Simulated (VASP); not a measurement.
# Al64O (a cell with a defect) in VASP: further runs

Runs on Al64O (a cell with a defect). Level: PBE. Tasks: single point.

Everything below comes from runs of VASP 6.6.1. Logs are shortened: lines on timing, memory, paths and dates and some standing lists are left out, and cuts for length are marked.

### 1 The cell of the first run

The cell holds a defect, 65 atoms: a = 11.424 Å, b = 11.424 Å, c = 11.424 Å, α = 60.00°, β = 60.00°, γ = 60.00°.

### 2 Single point, PBE

The input, INCAR:

```
  PREC = Accurate
  ENCUT = 520
  EDIFF = 1E-7
  ISMEAR = 1
  SIGMA = 0.1
  LREAL = Auto
  LASPH = T
  NELM = 60
  ALGO = Normal
  ISIF = 2
  LWAVE = F
  LCHARG = F
  GGA = PE
  NBANDS = 137
  LUSENCCL = F
```

The input, KPOINTS:

```
regular mesh
0
Gamma
  2 2 2
```

The input, POSCAR:

```
Al64O
1.0
    0.0000000000      8.0778592000      8.0778592000
    8.0778592000      0.0000000000      8.0778592000
    8.0778592000      8.0778592000      0.0000000000
Al O
64 1
Direct
    0.0012503313      0.0021193734     -0.0020368020
   -0.0007292155      0.0044897415      0.2460829597
   -0.0003112211      0.0011338400      0.4992358619
   -0.0007308867      0.0044881941      0.7494493095
    0.0014672204      0.2521852572     -0.0018542041
    0.0011313022      0.2512777767      0.2492537255
    0.0011312403      0.2512749913      0.4976337047
    0.0014651159      0.2521868665      0.7474999069
    0.0007022281      0.5027169203     -0.0024696519
   -0.0004555043      0.5000075391      0.2498696065
    0.0006987619      0.5027160538      0.4983495503
    0.0005033512      0.5045766334      0.7471090855
   -0.0018110615      0.7520604593      0.0022029971
   -0.0018116805      0.7520600879      0.2468407100
   -0.0083151363      0.7583929539      0.4932194782
   -0.0083099369      0.7583894877      0.7559918227
    0.2509686601     -0.0031034832      0.0018286404
    0.2493323974     -0.0012412942      0.2510358190
    0.2493309737     -0.0012361567      0.5001664921
    0.2509695886     -0.0031061448      0.7496026918
    0.2509422298      0.2427516934      0.0052928627
    0.2504122627      0.2477733209      0.2505557413
    0.2509408681      0.2427654347      0.5003099088
    0.2527431402      0.2385080567      0.7540265743
    0.2500480573      0.5006163019      0.0052367835
    0.2500505951      0.5006125262      0.2434016800
    0.2575595153      0.4844493328      0.4825877010
    0.2575797558      0.4844089137      0.7747260561
    0.2507002722      0.7515256641     -0.0014674061
    0.2468111848      0.7504613351      0.2503170642
    0.2400020169      0.7528208093      0.5032285658
    0.2468103802      0.7504578069      0.7517091286
    0.5011219433     -0.0016169507      0.0007274824
    0.4984994044     -0.0000351578      0.2504128817
    0.5011246668     -0.0016185600      0.4990613726
    0.5026414672     -0.0049799085      0.7508174938
    0.5003956370      0.2498125370      0.0009256784
    0.5003966893      0.2498119799      0.2481562194
    0.5044247367      0.2464498267      0.4989274881
    0.5044243653      0.2464526740      0.7494915237
    0.5035941330      0.5004862551     -0.0023919085
    0.5058268409      0.4990887932      0.2460666806
    0.5154342750      0.4934539463      0.4952058956
    0.5058333401      0.4990861316      0.7483128079
    0.5001597453      0.7501152038     -0.0012248295
    0.4973518850      0.7482125338      0.2528777055
    0.4973531849      0.7482106150      0.5008548552
    0.5001573313      0.7501141515      0.7502464886
    0.7489440395      0.0008816073     -0.0002443098
    0.7489467630      0.0008787601      0.2497099108
    0.7497959360      0.0015755412      0.4986668993
    0.7497996499      0.0015718273      0.7492553225
    0.7510169279      0.2528818527     -0.0023039520
    0.7525575588      0.2501378088      0.2474687848
    0.7566541269      0.2469891404      0.4978263919
    0.7525552067      0.2501405323      0.7491306608
    0.7527339050      0.5011379129     -0.0027354401
    0.7552808051      0.4998436962      0.2455113355
    0.7552779578      0.4998444390      0.4986603381
    0.7527382998      0.5011364892      0.7481573831
    0.7473366830      0.7510906479      0.0022095582
    0.7486640148      0.7499925847      0.2503200972
    0.7473344547      0.7510897813      0.4986550768
    0.7483620784      0.7510405108      0.7499462853
    0.2637049554      0.5564047836      0.5895926609
```

Potentials or basis: VASP PAW PBE potentials, release 64 (Al, O).

Started as:

```
> cat potpaw_PBE.64/Al/POTCAR potpaw_PBE.64/O/POTCAR > POTCAR
> mpirun -np 1 vasp_std > vasp.out
```

OUTCAR:

```text
PREC = Accurate
   ENCUT = 520
   EDIFF = 1E-7
   ISMEAR = 1
   LREAL = Auto
   LASPH = T
   NELM = 60
   ISIF = 2
   GGA = PE

 ion  position               nearest neighbor table
   1  0.001  0.002  0.998-   2 2.84   4 2.84  17 2.85  20 2.85  14 2.85  13 2.85  29 2.86   8 2.86
                             5 2.86  53 2.86  50 2.88  49 2.88
   2  0.999  0.004  0.246-  54 2.81  15 2.82   5 2.83  17 2.83   1 2.84   6 2.85  18 2.85  50 2.86
                            30 2.87  51 2.87   3 2.88  14 2.89
   3  1.000  0.001  0.499-  31 2.79  55 2.79  18 2.84  19 2.84  16 2.86  15 2.86  52 2.86  51 2.86
                             7 2.86   6 2.86   4 2.88   2 2.88
   4  0.999  0.004  0.749-  56 2.81  16 2.82   8 2.83  20 2.83   1 2.84   7 2.85  19 2.85  49 2.86
                            32 2.87  52 2.87   3 2.88  13 2.89
   5  0.001  0.252  0.998-   2 2.83  24 2.83  21 2.84  57 2.84  54 2.85   9 2.85   1 2.86  53 2.86
                             6 2.86   8 2.86  12 2.88  17 2.88
   6  0.001  0.251  0.249-  55 2.82  21 2.82  58 2.82  22 2.84  10 2.84   7 2.84   2 2.85  54 2.86
                             3 2.86  18 2.86   5 2.86   9 2.87
   7  0.001  0.251  0.498-  55 2.82  23 2.82  59 2.82  22 2.84  10 2.84   6 2.84   4 2.85  56 2.86
                             3 2.86  19 2.86   8 2.86  11 2.87
   8  0.001  0.252  0.747-   4 2.83  24 2.83  23 2.84  60 2.84  56 2.85  11 2.85   1 2.86  53 2.86
                             7 2.86   5 2.86  12 2.88  20 2.88
   9  0.001  0.503  0.998-  28 2.75  58 2.82  16 2.84  57 2.84  12 2.85   5 2.85  10 2.86  13 2.86
[... 96 lines left out ...]
                            41 2.85  61 2.85  54 2.86  45 2.86
  58  0.755  0.500  0.246-  43 2.80  10 2.82   9 2.82   6 2.82  61 2.83  57 2.84  62 2.85  42 2.85
                            54 2.86  55 2.89  59 2.89  46 2.89
  59  0.755  0.500  0.499-  43 2.80  10 2.82  11 2.82   7 2.82  63 2.83  60 2.84  62 2.85  44 2.85
                            56 2.86  55 2.89  58 2.89  47 2.89
  60  0.753  0.501  0.748-  44 2.83  64 2.84   8 2.84  59 2.84  11 2.84  53 2.84  12 2.84  57 2.85
                            41 2.85  63 2.85  56 2.86  48 2.87
  61  0.747  0.751  0.002-  16 2.80  33 2.82  58 2.83  62 2.84  49 2.85  45 2.85  57 2.85  46 2.86
                             9 2.87  13 2.87  52 2.88  64 2.88
  62  0.749  0.750  0.250-  63 2.84  61 2.84  14 2.84  13 2.84  59 2.85  58 2.85  34 2.86  10 2.86
                            50 2.86  49 2.86  47 2.87  46 2.87
  63  0.747  0.751  0.499-  15 2.80  35 2.82  59 2.83  62 2.84  50 2.85  48 2.85  60 2.85  47 2.86
                            11 2.87  14 2.87  51 2.88  64 2.88
  64  0.748  0.751  0.750-  36 2.80  45 2.84  48 2.84  60 2.84  57 2.84  12 2.85  15 2.86  16 2.86
                            52 2.87  51 2.87  61 2.88  63 2.88
  65  0.264  0.556  0.590-  27 1.82  28 1.82  31 1.88  43 2.36

  LATTYP: Found a face centered cubic cell.
 ALAT       =    16.1557184000

  Lattice vectors:

 A1 = (   0.0000000000,   8.0778592000,   8.0778592000)
 A2 = (   8.0778592000,   0.0000000000,   8.0778592000)
 A3 = (   8.0778592000,   8.0778592000,   0.0000000000)

Analysis of symmetry for initial positions (statically):
[... 250 lines left out ...]
   EFERMI_NEDOS =   21; number of points for ismear=-14 and -15
   IALGO  =     38    algorithm
   IMIX   =      4    mixing-type and parameters
     AMIX     =   0.40;   BMIX     =  1.00
     AMIX_MAG =   1.60;   BMIX_MAG =  1.00
  volume/ion in A,a.u.               =      16.22       109.45
  Fermi-wavevector in a.u.,A,eV,Ry     =   0.937541  1.771696 11.959292  0.878983
  Thomas-Fermi vector in A             =   2.064662
   LORBIT       =      0    0 simple, 1 ext, 2 COOP (PROOUT), +10 PAW based schemes
   GGA     = PE    functional components
   LHFCALC =     F    Hartree Fock is set to
   AEXX    =    0.0000 exact exchange contribution
   IVDW    =     0    specifies the selected vdW correction
   LEPSILON=     F    determine dielectric tensor
   LRPA    =     F    only Hartree local field effects (RPA)
 non-spin polarized calculation
 Methfessel and Paxton  Order N= 1 SIGMA  =   0.10
  energy-cutoff  :      520.00
  volume of cell :     1054.19
 maximum number of plane-waves:     28475
 NGX is ok and might be reduce to    90

 number of electron     197.9999999 magnetization

 Free energy of the ion-electron system (eV)
  ---------------------------------------------------
  ext. energy  EPLUGINS =         0.00000000
  ---------------------------------------------------
  free energy    TOTEN  =      -247.23688834 eV

  energy without entropy =     -247.20664901  energy(sigma->0) =     -247.22680856

 E-fermi :   8.1303     XC(G=0): -10.2332

 val. band max:        8.1226833188   @ k =   0.5000   0.5000   0.5000
 cond. band min:       8.1306637721   @ k =   0.5000   0.0000   0.0000
 fundamental gap:      0.0079804533
 Fermi energy:         8.1303371174

 k-point     1 :       0.0000    0.0000    0.0000
  band No.  band energies     occupation
      1     -12.8889      2.00000
      2      -3.0410      2.00000
      3      -1.5763      2.00000
      4      -1.4953      2.00000
      5      -1.4499      2.00000
      6      -1.4316      2.00000
[... 901 lines left out ...]
    110       8.9923     -0.00000
    111       9.0192     -0.00000
 [bands above 111 left out]

------------------------ aborting loop because EDIFF is reached ----------------------------------------

  FORCE on cell =-STRESS in cart. coord.  units (eV):
  Direction    XX          YY          ZZ          XY          YZ          ZX
  --------------------------------------------------------------------------------------
  -------------------------------------------------------------------------------------
  Total        5.9757253      5.9692086      5.8234446     -0.8189138      0.0465605     -0.0478141
  in kB        9.0820184      9.0721142      8.8505793     -1.2446004      0.0707634     -0.0726688
  external PRESSURE =       9.0015706 kB  Pullay stress =       0.0000000 kB

 VOLUME and BASIS-vectors are now :
 -----------------------------------------------------------------------------
  energy-cutoff  :      520.00
  volume of cell :     1054.19
      direct lattice vectors                 reciprocal lattice vectors
     0.000000000  8.077859200  8.077859200    -0.061897588  0.061897588  0.061897588
     8.077859200  0.000000000  8.077859200     0.061897588 -0.061897588  0.061897588
     8.077859200  8.077859200  0.000000000     0.061897588  0.061897588 -0.061897588

 POSITION                                       TOTAL-FORCE (eV/Angst)
 -----------------------------------------------------------------------------------
      8.07853      8.07151      0.02722         0.000795     -0.001625     -0.016549
      2.02409     10.05979      8.10824         0.011279      0.009526     -0.014180
      4.04192     12.10810      8.08450         0.025930     -0.027845     -0.003796
      6.09020     14.12590      8.10821        -0.011117     -0.011529     -0.015619
     10.10000      8.07473      2.04897         0.008563      0.016647     -0.058853
      4.04322      2.02257      2.03893        -0.001513      0.008398     -0.003448
[... 57 lines left out ...]
     12.12476     12.10312     12.11196         0.034300     -0.032658     -0.038430
      9.25721      6.89282      6.62473        -0.356002      0.359910      1.163113
 -----------------------------------------------------------------------------------
    total drift:                               -0.007677      0.005919      0.026850

  FREE ENERGIE OF THE ION-ELECTRON SYSTEM (eV)
  ---------------------------------------------------
  free  energy   TOTEN  =      -247.2368883443 eV

  energy  without entropy=     -247.2066490058  energy(sigma->0) =     -247.22680856
```

Wall time 6.1 min (1 × NVIDIA H100 80GB with 1 thread of AMD EPYC 7R13 (Zen 3), shared host); peak memory 2.3 GiB.

Results:

```yaml
Free_energy: -247.2369 eV
Pressure: 0.9 GPa
Largest_force: 1.269 eV/Å
Band_gap_on_the_k_mesh: zero (bands 99 and 100 overlap by 0.84 eV)
```

Forces in eV/Å, atoms in the order of the input:
```
Al   0.001 -0.002 -0.017
Al   0.011  0.010 -0.014
Al   0.026 -0.028 -0.004
Al  -0.011 -0.012 -0.016
Al   0.009  0.017 -0.059
Al  -0.002  0.008 -0.003
Al  -0.008  0.001 -0.002
Al  -0.016 -0.007 -0.059
Al   0.004  0.007 -0.038
Al  -0.008  0.008 -0.003
Al  -0.007 -0.006 -0.037
Al   0.003 -0.002 -0.232
Al  -0.011 -0.005 -0.022
Al   0.006  0.012 -0.022
Al  -0.017  0.100 -0.022
Al  -0.100  0.017 -0.020
Al  -0.006 -0.023  0.016
Al   0.001 -0.017  0.001
Al   0.017 -0.002  0.001
Al   0.024  0.006  0.016
Al   0.010  0.006 -0.017
Al   0.010 -0.009 -0.001
Al  -0.005 -0.010 -0.017
Al   0.106 -0.108  0.053
Al  -0.013 -0.010 -0.012
Al   0.011  0.012 -0.012
Al   0.118 -0.040 -0.164
Al   0.038 -0.123 -0.162
Al  -0.005  0.006 -0.015
Al  -0.012 -0.036  0.005
Al   0.077 -0.077  0.154
Al   0.036  0.012  0.006
Al  -0.005  0.001 -0.006
Al  -0.007  0.005  0.015
Al  -0.001  0.003 -0.006
Al   0.029 -0.028 -0.013
Al  -0.001  0.005 -0.019
Al  -0.005  0.002 -0.020
Al  -0.006 -0.019 -0.008
Al   0.019  0.005 -0.009
Al   0.004 -0.004 -0.004
Al   0.027  0.000 -0.056
Al   0.040 -0.041 -0.097
Al   0.000 -0.027 -0.056
Al  -0.008  0.005  0.002
Al   0.006  0.009 -0.002
Al  -0.008 -0.007 -0.002
Al  -0.004  0.006  0.002
Al   0.004  0.012 -0.025
Al  -0.011 -0.003 -0.027
Al  -0.008  0.011  0.000
Al  -0.013  0.010  0.001
Al  -0.005  0.003 -0.022
Al   0.005  0.000 -0.005
Al   0.010 -0.011 -0.006
Al  -0.001 -0.004 -0.006
Al   0.007  0.005 -0.015
Al   0.006  0.011 -0.014
Al  -0.012 -0.006 -0.014
Al  -0.003 -0.006 -0.015
Al  -0.022  0.007  0.004
Al   0.003 -0.003  0.010
Al  -0.005  0.022  0.004
Al   0.034 -0.033 -0.038
O   -0.356  0.360  1.163
```

Stress tensor (GPa, compression positive):
```
 0.91 -0.12 -0.01
-0.12  0.91  0.01
-0.01  0.01  0.89
```

(Part 1 of 2 ends here.)
